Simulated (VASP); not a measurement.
# Ir (R-3m) in VASP: single point with PBE

Aim: the single point of Ir with PBE.

Everything below comes from runs of VASP 6.6.1. Logs are shortened: lines on timing, memory, paths and dates and some standing lists are left out, and cuts for length are marked.

### 1 The cell of the first run

It takes space group R-3m (No. 166, trigonal). The conventional cell has a = 2.715 Å, b = 2.715 Å, c = 13.300 Å, α = 90.00°, β = 90.00°, γ = 120.00°. Within 3.4 Å of Ir (site symmetry 3m) lie 12 Ir at 2.57 to 2.86 Å.

### 2 Single point, PBE (atoms displaced along a vibrational mode)

INCAR

```
SYSTEM = Ir
PREC = Accurate
ENCUT = 520
EDIFF = 1E-6
ISMEAR = 0
SIGMA = 0.15
LREAL = .FALSE.
LASPH = .TRUE.
NELM = 80
ALGO = Fast
ISIF = 2
LWAVE = .FALSE.
LCHARG = .FALSE.
GGA = PE
NBANDS = 16
ISYM = 0
KPAR = 4
```

KPOINTS

```
regular mesh
0
G
  24 24 20
  0 0 0
```

POSCAR

```
Ir
1.0
    0.0000000000     -1.9197000000     -1.9197000000
   -1.9197000000      0.0000000000     -1.9197000000
    1.9197000000      1.9197000000     -3.8394000000
Ir
2
Direct
    0.5067626988      0.5067626988      0.4796993581
   -0.0067626988     -0.0067626988      0.0203006419
```

Potentials or basis: VASP PAW PBE potentials, release 64 (Ir).

Command:

```bash
$ cat potpaw_PBE.64/Ir/POTCAR > POTCAR
$ mpirun -np 4 vasp_std > vasp.out
```

OUTCAR:

```text
SYSTEM = Ir
   PREC = Accurate
   ENCUT = 520
   EDIFF = 1E-6
   ISMEAR = 0
   LREAL = .FALSE.
   LASPH = .TRUE.
   NELM = 80
   ISIF = 2
   GGA = PE
   ISYM = 0

 ion  position               nearest neighbor table
   1  0.507  0.507  0.480-   2 2.57   2 2.57   2 2.57   2 2.86   2 2.86   2 2.86
   2  0.993  0.993  0.020-   1 2.57   1 2.57   1 2.57   1 2.86   1 2.86   1 2.86

IMPORTANT INFORMATION: All symmetrisations will be switched off!
NOSYMM: (Re-)initialisation of all symmetry stuff for point group C_1.

----------------------------------------------------------------------------------------

                                     Primitive cell

  volume of cell :      28.2983

  direct lattice vectors                    reciprocal lattice vectors
     0.000000000 -1.919700000 -1.919700000     0.130228682 -0.390686045 -0.130228682
    -1.919700000  0.000000000 -1.919700000    -0.390686045  0.130228682 -0.130228682
     1.919700000  1.919700000 -3.839400000     0.130228682  0.130228682 -0.130228682

  length of vectors
     2.714865776  2.714865776  4.702285459     0.431919674  0.431919674  0.225562693

  position of ions in fractional coordinates (direct lattice)
     0.506762699  0.506762699  0.479699358
     0.993237301  0.993237301  0.020300642

  ion indices of the primitive-cell ions
   primitive index   ion index
                 1           1
                 2           2

----------------------------------------------------------------------------------------

 KPOINTS: regular mesh

Automatic generation of k-mesh.
 Grid dimensions read from file:
 generate k-points for:   24   24   20

 Generating k-lattice:

  Cartesian coordinates                     Fractional coordinates (reciprocal lattice)
     0.005426195 -0.016278585 -0.005426195     0.041666667  0.000000000 -0.000000000
    -0.016278585  0.005426195 -0.005426195     0.000000000  0.041666667 -0.000000000
     0.006511434  0.006511434 -0.006511434     0.000000000  0.000000000  0.050000000

  Length of vectors
     0.017996653  0.017996653  0.011278135

  Shift w.r.t. Gamma in fractional coordinates (k-lattice)
     0.000000000  0.000000000  0.000000000

 -----------------------------------------------------------------------------
|                                                                             |
|           W    W    AA    RRRRR   N    N  II  N    N   GGGG   !!!           |
|           W    W   A  A   R    R  NN   N  II  NN   N  G    G  !!!           |
|           W    W  A    A  R    R  N N  N  II  N N  N  G       !!!           |
|           W WW W  AAAAAA  RRRRR   N  N N  II  N  N N  G  GGG   !            |
[... 70 lines left out ...]
   IBRION =     -1    ionic relax: 0-MD 1-quasi-New 2-CG
   NFREE  =      0    steps in history (QN), initial steepest desc. (CG)
   ISIF   =      2    stress and relaxation
   ISYM   =      0    0-nonsym 1-usesym 2-fastsym
   POTIM  = 0.5000    time-step for ionic-motion
   TEBEG  =    0.0;   TEEND  =   0.0 temperature during run
   PSTRESS=    0.0 pullay stress
   NELECT =      18.0000    total number of electrons
   NUPDOWN=      -1.0000    fix difference up-down
   EMIN   =  10.00;   EMAX   =-10.00  energy-range for DOS
   EFERMI =   0.00;   METHOD = LEGACY
   ISMEAR =     0;   SIGMA  =   0.15  broadening in eV -4-tet -1-fermi 0-gaus
   EFERMI_NEDOS =   21; number of points for ismear=-14 and -15
   IALGO  =     68    algorithm
   IMIX   =      4    mixing-type and parameters
     AMIX     =   0.40;   BMIX     =  1.00
     AMIX_MAG =   1.60;   BMIX_MAG =  1.00
  volume/ion in A,a.u.               =      14.15        95.48
  Fermi-wavevector in a.u.,A,eV,Ry     =   1.407923  2.660589 26.970118  1.982248
  Thomas-Fermi vector in A             =   2.530133
   LORBIT       =      0    0 simple, 1 ext, 2 COOP (PROOUT), +10 PAW based schemes
   GGA     = PE    functional components
   LHFCALC =     F    Hartree Fock is set to
   AEXX    =    0.0000 exact exchange contribution
   IVDW    =     0    specifies the selected vdW correction
   LEPSILON=     F    determine dielectric tensor
   LRPA    =     F    only Hartree local field effects (RPA)
 non-spin polarized calculation
 RMM-DIIS sequential band-by-band and
 Gauss-broadening in eV      SIGMA  =   0.15
  energy-cutoff  :      520.00
  volume of cell :       28.30
 maximum number of plane-waves:       780
   NGX = 11   NGY = 11   NGZ = 17

 number of electron      18.0000001 magnetization

 Free energy of the ion-electron system (eV)
  ---------------------------------------------------
  ext. energy  EPLUGINS =         0.00000000
  ---------------------------------------------------
  free energy    TOTEN  =       -17.43947229 eV

  energy without entropy =      -17.41802499  energy(sigma->0) =      -17.42874864

 E-fermi :  10.4718     XC(G=0): -13.9666

 val. band max:       10.4711249499   @ k =  -0.3333  -0.2083   0.0500
 cond. band min:      10.4739670508   @ k =  -0.3333  -0.3750   0.3500
 fundamental gap:      0.0028421008
 Fermi energy:        10.4718121599

 k-point     1 :       0.0000    0.0000    0.0000
  band No.  band energies     occupation
      1      -0.7303      2.00000
      2       2.1986      2.00000
      3       6.2961      2.00000
      4       6.2961      2.00000
      5       6.3578      2.00000
      6       6.3578      2.00000
[... 433 lines left out ...]
      3       4.4418      2.00000
      4       5.2801      2.00000
      5       6.4879      2.00000
      6       6.7275      2.00000
[... 8 lines left out ...]
     15      22.9677      0.00000
     16      27.0875      0.00000

 [... further k-points ...]

------------------------ aborting loop because EDIFF is reached ----------------------------------------

  FORCE on cell =-STRESS in cart. coord.  units (eV):
  Direction    XX          YY          ZZ          XY          YZ          ZX
  --------------------------------------------------------------------------------------
  -------------------------------------------------------------------------------------
  Total        2.9382915      2.9382922      2.9377613      0.3888883     -0.3890430     -0.3890435
  in kB      166.3586480    166.3586833    166.3286245     22.0178749    -22.0266344    -22.0266608
  external PRESSURE =     166.3486519 kB  Pullay stress =       0.0000000 kB

 VOLUME and BASIS-vectors are now :
 -----------------------------------------------------------------------------
  energy-cutoff  :      520.00
  volume of cell :       28.30
      direct lattice vectors                 reciprocal lattice vectors
     0.000000000 -1.919700000 -1.919700000     0.130228682 -0.390686045 -0.130228682
    -1.919700000  0.000000000 -1.919700000    -0.390686045  0.130228682 -0.130228682
     1.919700000  1.919700000 -3.839400000     0.130228682  0.130228682 -0.130228682

 POSITION                                       TOTAL-FORCE (eV/Angst)
 -----------------------------------------------------------------------------------
     -0.05195     -0.05195     -3.78742         1.630565      1.630565     -1.630969
     -1.86775     -1.86775     -3.89138        -1.630565     -1.630565      1.630969
 -----------------------------------------------------------------------------------
    total drift:                               -0.000002      0.000000      0.000001

  FREE ENERGIE OF THE ION-ELECTRON SYSTEM (eV)
  ---------------------------------------------------
  free  energy   TOTEN  =       -17.4394722921 eV

  energy  without entropy=      -17.4180249878  energy(sigma->0) =      -17.42874864
```

stdout:

```text
POSCAR found type information on POSCAR Ir
 POSCAR found :  1 types and       2 ions
 scaLAPACK will be used
 LDA part: xc-table for (Slater+PW92), standard interpolation
 -----------------------------------------------------------------------------
|                                                                             |
|           W    W    AA    RRRRR   N    N  II  N    N   GGGG   !!!           |
|           W    W   A  A   R    R  NN   N  II  NN   N  G    G  !!!           |
|           W    W  A    A  R    R  N N  N  II  N N  N  G       !!!           |
|           W WW W  AAAAAA  RRRRR   N  N N  II  N  N N  G  GGG   !            |
|           WW  WW  A    A  R   R   N   NN  II  N   NN  G    G                |
|           W    W  A    A  R    R  N    N  II  N    N   GGGG   !!!           |
|                                                                             |
|     Your reciprocal lattice and k-lattice belong to different lattice       |
|     classes:                                                                |
|                                                                             |
|        The reciprocal lattice is rhombohedral (trigonal),                   |
|        whereas your k-lattice is base-centered monoclinic.                  |
|                                                                             |
|     Results are often still useful ...                                      |
|                                                                             |
 -----------------------------------------------------------------------------

 POSCAR, INCAR and KPOINTS ok, starting setup
 FFT: planning ... GRIDC
 FFT: planning ... GRID_SOFT
 FFT: planning ... GRID
 WAVECAR not read
 entering main loop
```

It took 19 min on 4 MPI ranks of Oxide Virtual Turin-like, shared host; peak memory 2 GiB.

Results:

| Property | Result |
| --- | --- |
| Free energy | -17.4395 eV |
| Pressure | 16.6 GPa |
| Largest force | 2.824 eV/Å |
| Band gap on the k mesh | zero (bands 9 and 10 overlap by 2.69 eV) |

Forces on the atoms (eV/Å):
```
Ir   1.631  1.631 -1.631
Ir  -1.631 -1.631  1.631
```

Levels at points of the mesh, in eV from the Fermi level:
| k point | band 5 | band 6 | band 7 | band 8 | band 9 | band 10 | band 11 | band 12 | band 13 | band 14 |
| --- | --- | --- | --- | --- | --- | --- | --- | --- | --- | --- |
| (0.00, 0.00, 0.00) | -4.11 | -4.11 | -3.90 | -1.24 | -1.24 | -0.64 | 0.92 | 0.92 | 6.72 | 13.72 |
| (0.50, 0.00, 0.00) | -3.67 | -3.56 | -2.93 | -1.23 | 0.86 | 1.10 | 3.65 | 4.00 | 7.29 | 9.07 |
| (0.00, 0.50, 0.00) | -3.67 | -3.56 | -2.93 | -1.23 | 0.86 | 1.10 | 3.65 | 4.00 | 7.29 | 9.07 |
| (0.50, 0.50, 0.00) | -3.96 | -0.82 | 0.59 | 0.77 | 0.80 | 1.36 | 1.48 | 1.88 | 7.12 | 10.17 |
| (0.00, 0.00, 0.50) | -3.77 | -3.76 | -3.60 | -3.60 | -1.44 | -1.44 | -0.53 | -0.53 | 12.15 | 14.88 |
| (0.50, 0.00, 0.50) | -3.96 | -0.82 | 0.59 | 0.77 | 0.80 | 1.36 | 1.48 | 1.88 | 7.12 | 10.17 |
| (0.00, 0.50, 0.50) | -3.96 | -0.82 | 0.59 | 0.77 | 0.80 | 1.36 | 1.48 | 1.88 | 7.12 | 10.17 |
| (0.50, 0.50, 0.50) | -3.67 | -3.56 | -2.93 | -1.23 | 0.86 | 1.10 | 3.65 | 4.00 | 7.29 | 9.07 |

Caveat: the cell differs from its parent crystal (atoms displaced along a vibrational mode); the cell stands under pressure; spin-orbit coupling is left out, which moves the levels of the heavy elements; forces of over 1 eV/Å act on the atoms, so gaps and moduli don't describe the material at rest.
